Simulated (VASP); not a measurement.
# MnAs (P6_3/mmc) in VASP: single point with LDA

Aim: the single point of MnAs with LDA.

All numbers are computed with VASP 6.6.1; they aren't measurements. Logs are shortened: lines on timing, memory, paths and dates and some standing lists are left out, and cuts for length are marked.

### Step 1. The cell of the first run

The structure is hexagonal, space group P6_3/mmc (No. 194). The conventional cell has a = 3.710 Å, b = 3.710 Å, c = 5.691 Å, α = 90.00°, β = 90.00°, γ = 120.00°. Mn (site symmetry -3m) has 6 As at 2.57 Å and 2 Mn at 2.85 Å within 3.4 Å. Within 3.4 Å of As (site symmetry -6m2) lie 6 Mn at 2.57 Å.

### Step 2. Single point, LDA, collinear spin, ferromagnetic start

The input, INCAR:

```
ALGO     = Normal         # electronic algorithm
EDIFF    = 1E-6           # SCF threshold, eV
ENCUT    = 520            # plane-wave cutoff, eV
GGA      = CA             # functional
ISIF     = 2              # what is computed and relaxed
ISMEAR   = 0              # smearing method
ISPIN    = 2              # spin polarisation
ISYM     = 0            
LASPH    = True           # aspherical terms in the spheres
LCHARG   = False          # write CHGCAR
LMAXMIX  = 4              # l up to which the mixer works
LORBIT   = 11             # projections on sites
LREAL    = False          # projectors in reciprocal space
LWAVE    = False          # write WAVECAR
MAGMOM   = 5.2 5.2 0 0    # initial moments
NBANDS   = 30             # bands
NELM     = 150            # most SCF steps
PREC     = Accurate       # precision mode
SIGMA    = 0.1            # smearing width, eV
```

The input, KPOINTS:

```
Automatic mesh
0
Gamma
  6 6 3
  0.5 0.5 0
```

The input, POSCAR:

```
MnAs
1.0
    3.7100000000      0.0000000000      0.0000000000
   -1.8550000000      3.2129540000      0.0000000000
    0.0000000000      0.0000000000      5.6910000000
Mn As
2 2
Direct
    0.0000000000      0.0000000000      0.0000000000
    0.0000000000      0.0000000000      0.5000000000
    0.3333333333      0.6666666667      0.2500000000
    0.6666666667      0.3333333333      0.7500000000
```

Potentials or basis: VASP PAW LDA potentials, release 64 (Mn_pv, As).

The run is started by

```
$ cat potpaw_LDA.64/Mn_pv/POTCAR potpaw_LDA.64/As/POTCAR > POTCAR
$ mpirun -np 1 vasp_std > vasp.out
```

OUTCAR:

```text
EDIFF = 1E-6
   ENCUT = 520
   GGA = CA
   ISIF = 2
   ISMEAR = 0
   ISPIN = 2
   ISYM = 0
   LASPH = True
   LORBIT = 11
   LREAL = False
   NELM = 150
   PREC = Accurate

 ion  position               nearest neighbor table
   1  0.000  0.000  0.000-   3 2.57   4 2.57   4 2.57   3 2.57   4 2.57   3 2.57   2 2.85   2 2.85

   2  0.000  0.000  0.500-   3 2.57   4 2.57   4 2.57   3 2.57   4 2.57   3 2.57   1 2.85   1 2.85

   3  0.333  0.667  0.250-   1 2.57   2 2.57   1 2.57   2 2.57   1 2.57   2 2.57
   4  0.667  0.333  0.750-   1 2.57   2 2.57   1 2.57   2 2.57   1 2.57   2 2.57

IMPORTANT INFORMATION: All symmetrisations will be switched off!
NOSYMM: (Re-)initialisation of all symmetry stuff for point group C_1.

----------------------------------------------------------------------------------------

                                     Primitive cell

  volume of cell :      67.8371

  direct lattice vectors                    reciprocal lattice vectors
     3.710000000  0.000000000  0.000000000     0.269541779  0.155620031  0.000000000
    -1.855000000  3.212954000  0.000000000     0.000000000  0.311240061  0.000000000
     0.000000000  0.000000000  5.691000000     0.000000000  0.000000000  0.175716043

  length of vectors
     3.710000000  3.709999785  5.691000000     0.311240043  0.311240061  0.175716043

  position of ions in fractional coordinates (direct lattice)
     0.000000000  0.000000000  0.000000000
     0.000000000  0.000000000  0.500000000
     0.333333333  0.666666667  0.250000000
     0.666666667  0.333333333  0.750000000

  ion indices of the primitive-cell ions
   primitive index   ion index
                 1           1
                 2           2
                 3           3
                 4           4

----------------------------------------------------------------------------------------

 KPOINTS: Automatic mesh

Automatic generation of k-mesh.
 Grid dimensions read from file:
 generate k-points for:    6    6    3

 Generating k-lattice:

  Cartesian coordinates                     Fractional coordinates (reciprocal lattice)
     0.044923630  0.025936672  0.000000000     0.166666667  0.000000000  0.000000000
     0.000000000  0.051873344  0.000000000     0.000000000  0.166666667  0.000000000
     0.000000000  0.000000000  0.058572014     0.000000000  0.000000000  0.333333333

  Length of vectors
     0.051873341  0.051873344  0.058572014

  Shift w.r.t. Gamma in fractional coordinates (k-lattice)
     0.500000000  0.500000000  0.000000000

 Subroutine IBZKPT returns following result:
 ===========================================

 Found    162 irreducible k-points:

 Following reciprocal coordinates:
            Coordinates               Weight
  0.083333  0.083333  0.000000      2.000000
 -0.083333  0.166667  0.000000      2.000000
 -0.166667  0.083333  0.000000      2.000000
  0.250000  0.083333  0.000000      2.000000
 -0.083333  0.333333  0.000000      2.000000
 -0.333333  0.250000  0.000000      2.000000
[... 16 lines left out ...]
 -0.083333 -0.166667  0.000000      2.000000
  0.166667 -0.250000  0.000000      2.000000
 [... further k-points ...]
   k-points           NKPTS =    162   k-points in BZ     NKDIM =    162   number of bands    NBANDS=     30
   number of dos      NEDOS =    301   number of ions     NIONS =      4
   total plane-waves  NPLWV =  32928
   dimension x,y,z NGX =    28 NGY =   28 NGZ =   42
   dimension x,y,z NGXF=    56 NGYF=   56 NGZF=   84
   ions per type =               2   2
   NGX,Y,Z   is equivalent  to a cutoff of  12.55, 12.55, 12.27 a.u.
   NGXF,Y,Z  is equivalent  to a cutoff of  25.09, 25.09, 24.54 a.u.
 SYSTEM =  unknown system
   PREC   = accura    normal or accurate (medium, high low for compatibility)
   ISTART =      0    job   : 0-new  1-cont  2-samecut
   ICHARG =      2    charge: 1-file 2-atom 10-const
   ISPIN  =      2    spin polarized calculation?
   LNONCOLLINEAR =      F non collinear calculations
   LSORBIT =      F    spin-orbit coupling
   LASPH  =      T    aspherical Exc in radial PAW
   ENCUT  =  520.0 eV  38.22 Ry    6.18 a.u.   6.90  6.90 10.58*2*pi/ulx,y,z
   NELM   =    150;   NELMIN=  2; NELMDL= -5     # of ELM steps
   EDIFF  = 0.1E-05   stopping-criterion for ELM
   LREAL  =      F    real-space projection
   EDIFFG = 0.1E-04   stopping-criterion for IOM
   NSW    =      0    number of steps for IOM
   IBRION =     -1    ionic relax: 0-MD 1-quasi-New 2-CG
   NFREE  =      0    steps in history (QN), initial steepest desc. (CG)
   ISIF   =      2    stress and relaxation
   ISYM   =      0    0-nonsym 1-usesym 2-fastsym
   POTIM  = 0.5000    time-step for ionic-motion
   TEBEG  =    0.0;   TEEND  =   0.0 temperature during run
   PSTRESS=    0.0 pullay stress
   NELECT =      36.0000    total number of electrons
   NUPDOWN=      -1.0000    fix difference up-down
   EMIN   =  10.00;   EMAX   =-10.00  energy-range for DOS
   EFERMI =   0.00;   METHOD = LEGACY
   ISMEAR =     0;   SIGMA  =   0.10  broadening in eV -4-tet -1-fermi 0-gaus
   EFERMI_NEDOS =   21; number of points for ismear=-14 and -15
   IALGO  =     38    algorithm
   IMIX   =      4    mixing-type and parameters
     AMIX     =   0.40;   BMIX     =  1.00
     AMIX_MAG =   1.60;   BMIX_MAG =  1.00
  volume/ion in A,a.u.               =      16.96       114.45
  Fermi-wavevector in a.u.,A,eV,Ry     =   1.325419  2.504680 23.901853  1.756737
  Thomas-Fermi vector in A             =   2.454882
   LORBIT       =     11    0 simple, 1 ext, 2 COOP (PROOUT), +10 PAW based schemes
   GGA     = CA    functional components
   LHFCALC =     F    Hartree Fock is set to
   AEXX    =    0.0000 exact exchange contribution
   IVDW    =     0    specifies the selected vdW correction
   LEPSILON=     F    determine dielectric tensor
   LRPA    =     F    only Hartree local field effects (RPA)
 spin polarized calculation
 Gauss-broadening in eV      SIGMA  =   0.10
  energy-cutoff  :      520.00
  volume of cell :       67.84
 maximum number of plane-waves:      1844
   NGX = 13   NGY = 13   NGZ = 21

 number of electron      36.0000000 magnetization      10.4000000

 number of electron      35.9999987 magnetization       5.8419191

 Free energy of the ion-electron system (eV)
  ---------------------------------------------------
  ext. energy  EPLUGINS =         0.00000000
  ---------------------------------------------------
  free energy    TOTEN  =       -30.99151895 eV

  energy without entropy =      -30.97872687  energy(sigma->0) =      -30.98512291

 E-fermi :   6.5920     XC(G=0): -11.4128

 val. band max:        6.5845080391   @ k =   0.0000  -0.2500   0.3333
 cond. band min:       6.6004263380   @ k =  -0.3333  -0.4167   0.3333
 fundamental gap:      0.0159182989
 Fermi energy:         6.5920157621

 spin component 1

 k-point     1 :       0.0833    0.0833    0.0000
  band No.  band energies     occupation
      1     -42.5496      1.00000
      2     -42.5486      1.00000
      3     -42.5396      1.00000
      4     -42.5387      1.00000
      5     -42.3907      1.00000
      6     -42.2896      1.00000
[... 22 lines left out ...]
     29      14.6358      0.00000
     30      15.0924      0.00000

 k-point     2 :      -0.0833    0.1667    0.0000
  band No.  band energies     occupation
      1     -42.5496      1.00000
      2     -42.5486      1.00000
      3     -42.5396      1.00000
      4     -42.5387      1.00000
      5     -42.3907      1.00000
      6     -42.2896      1.00000
[... 22 lines left out ...]
     29      14.6358      0.00000
     30      15.0924      0.00000

 k-point     3 :      -0.1667    0.0833    0.0000
  band No.  band energies     occupation
      1     -42.5496      1.00000
      2     -42.5486      1.00000
      3     -42.5396      1.00000
      4     -42.5387      1.00000
      5     -42.3907      1.00000
      6     -42.2896      1.00000
[... 22 lines left out ...]
     29      14.6358      0.00000
     30      15.0924      0.00000

 k-point     4 :       0.2500    0.0833    0.0000
  band No.  band energies     occupation
      1     -42.5529      1.00000
      2     -42.5497      1.00000
      3     -42.5425      1.00000
      4     -42.5395      1.00000
      5     -42.3900      1.00000
      6     -42.2892      1.00000
[... 616 lines left out ...]
     29      14.3678      0.00000
     30      14.8380      0.00000

 k-point    23 :      -0.0833   -0.1667    0.0000
  band No.  band energies     occupation
      1     -42.5512      1.00000
      2     -42.5491      1.00000
      3     -42.5409      1.00000
      4     -42.5391      1.00000
      5     -42.3904      1.00000
      6     -42.2894      1.00000
[... 22 lines left out ...]
     29      14.3678      0.00000
     30      14.8380      0.00000

 k-point    24 :       0.1667   -0.2500    0.0000
  band No.  band energies     occupation
      1     -42.5512      1.00000
      2     -42.5491      1.00000
      3     -42.5409      1.00000
      4     -42.5391      1.00000
      5     -42.3904      1.00000
      6     -42.2894      1.00000
[... 22 lines left out ...]
     29      14.3678      0.00000
     30      14.8380      0.00000

 [... further k-points ...]

 spin component 2

 k-point     1 :       0.0833    0.0833    0.0000
  band No.  band energies     occupation
      1     -39.6453      1.00000
      2     -39.6440      1.00000
      3     -39.6333      1.00000
      4     -39.6322      1.00000
      5     -39.6224      1.00000
      6     -39.5062      1.00000
[... 22 lines left out ...]
     29      15.1257      0.00000
     30      15.7505      0.00000

 k-point     2 :      -0.0833    0.1667    0.0000
  band No.  band energies     occupation
      1     -39.6453      1.00000
      2     -39.6440      1.00000
      3     -39.6333      1.00000
      4     -39.6322      1.00000
      5     -39.6224      1.00000
      6     -39.5062      1.00000
[... 22 lines left out ...]
     29      15.1257      0.00000
     30      15.7454      0.00000

 k-point     3 :      -0.1667    0.0833    0.0000
  band No.  band energies     occupation
      1     -39.6453      1.00000
      2     -39.6440      1.00000
      3     -39.6333      1.00000
      4     -39.6322      1.00000
      5     -39.6224      1.00000
      6     -39.5062      1.00000
[... 22 lines left out ...]
     29      15.1257      0.00000
     30      15.7435      0.00000

 k-point     4 :       0.2500    0.0833    0.0000
  band No.  band energies     occupation
      1     -39.6495      1.00000
      2     -39.6453      1.00000
      3     -39.6369      1.00000
      4     -39.6332      1.00000
      5     -39.6214      1.00000
      6     -39.5057      1.00000
[... 616 lines left out ...]
     29      14.9720      0.00000
     30      15.2858      0.00000

 k-point    23 :      -0.0833   -0.1667    0.0000
  band No.  band energies     occupation
      1     -39.6473      1.00000
      2     -39.6446      1.00000
      3     -39.6350      1.00000
      4     -39.6327      1.00000
      5     -39.6219      1.00000
      6     -39.5060      1.00000
[... 22 lines left out ...]
     29      14.9720      0.00000
     30      15.2858      0.00000

 k-point    24 :       0.1667   -0.2500    0.0000
  band No.  band energies     occupation
      1     -39.6473      1.00000
      2     -39.6446      1.00000
      3     -39.6350      1.00000
      4     -39.6327      1.00000
      5     -39.6219      1.00000
      6     -39.5060      1.00000
[... 22 lines left out ...]
     29      14.9720      0.00000
     30      15.2858      0.00000

 [... further k-points ...]

------------------------ aborting loop because EDIFF is reached ----------------------------------------

  FORCE on cell =-STRESS in cart. coord.  units (eV):
  Direction    XX          YY          ZZ          XY          YZ          ZX
  --------------------------------------------------------------------------------------
  -------------------------------------------------------------------------------------
  Total       -5.6115976     -5.6115874     -6.9596660      0.0000090     -0.0000002      0.0000001
  in kB     -132.5348540   -132.5346115   -164.3735650      0.0002116     -0.0000053      0.0000019
  external PRESSURE =    -143.1476768 kB  Pullay stress =       0.0000000 kB

 VOLUME and BASIS-vectors are now :
 -----------------------------------------------------------------------------
  energy-cutoff  :      520.00
  volume of cell :       67.84
      direct lattice vectors                 reciprocal lattice vectors
     3.710000000  0.000000000  0.000000000     0.269541779  0.155620031  0.000000000
    -1.855000000  3.212954000  0.000000000     0.000000000  0.311240061  0.000000000
     0.000000000  0.000000000  5.691000000     0.000000000  0.000000000  0.175716043

 POSITION                                       TOTAL-FORCE (eV/Angst)
 -----------------------------------------------------------------------------------
      0.00000      0.00000      0.00000        -0.000001     -0.000000      0.000001
      0.00000      0.00000      2.84550        -0.000000      0.000001     -0.000001
     -0.00000      2.14197      1.42275         0.000000      0.000000     -0.000118
      1.85500      1.07098      4.26825         0.000000     -0.000000      0.000118
 -----------------------------------------------------------------------------------
    total drift:                               -0.000001      0.000001     -0.000000

  FREE ENERGIE OF THE ION-ELECTRON SYSTEM (eV)
  ---------------------------------------------------
  free  energy   TOTEN  =       -30.9915189487 eV

  energy  without entropy=      -30.9787268697  energy(sigma->0) =      -30.98512291

 total charge

# of ion       s       p       d       tot
------------------------------------------
    1        0.282   6.234   5.096  11.612
    2        0.282   6.234   5.096  11.612
    3        1.230   1.498   0.051   2.779
    4        1.230   1.498   0.051   2.779
--------------------------------------------------
tot          3.024  15.465  10.294  28.783

 magnetization (x)

# of ion       s       p       d       tot
------------------------------------------
    1        0.029   0.017   2.891   2.938
    2        0.029   0.017   2.891   2.938
    3        0.008  -0.111   0.007  -0.096
    4        0.008  -0.111   0.007  -0.096
--------------------------------------------------
tot          0.074  -0.188   5.797   5.683
```

Wall time 4.2 min (1 thread of Intel Xeon 6975P-C (Granite Rapids), shared host); peak memory 0.5 GiB.

Results:

| Property | Result |
| --- | --- |
| Free energy | -30.9915 eV |
| Pressure | -14.3 GPa |
| Net moment | 5.84 μB per cell |
| Site moments | Mn +2.94; As -0.10 μB |
| Valence electrons inside the program's atomic spheres | Mn 11.61; As 2.78 |

Levels at points of the mesh, in eV from the Fermi level:
Spin up:
| k point | band 17 | band 18 | band 19 | band 20 | band 21 | band 22 | band 23 | band 24 | band 25 | band 26 |
| --- | --- | --- | --- | --- | --- | --- | --- | --- | --- | --- |
| (0.08, 0.08, 0.00) | -1.56 | -1.49 | -0.54 | -0.18 | 0.18 | 1.84 | 2.01 | 2.58 | 5.43 | 6.50 |
Spin down:
```
           k point  band 12  band 13  band 14  band 15  band 16  band 17  band 18  band 19
(0.08, 0.08, 0.00)    -1.76    -1.06    -0.80    -0.78     0.02     0.60     0.93     1.01
```

Caveat: the k points lie up to 0.37 Å⁻¹ apart; the run started ferromagnetic, and an antiferromagnetic order may lie lower in energy.
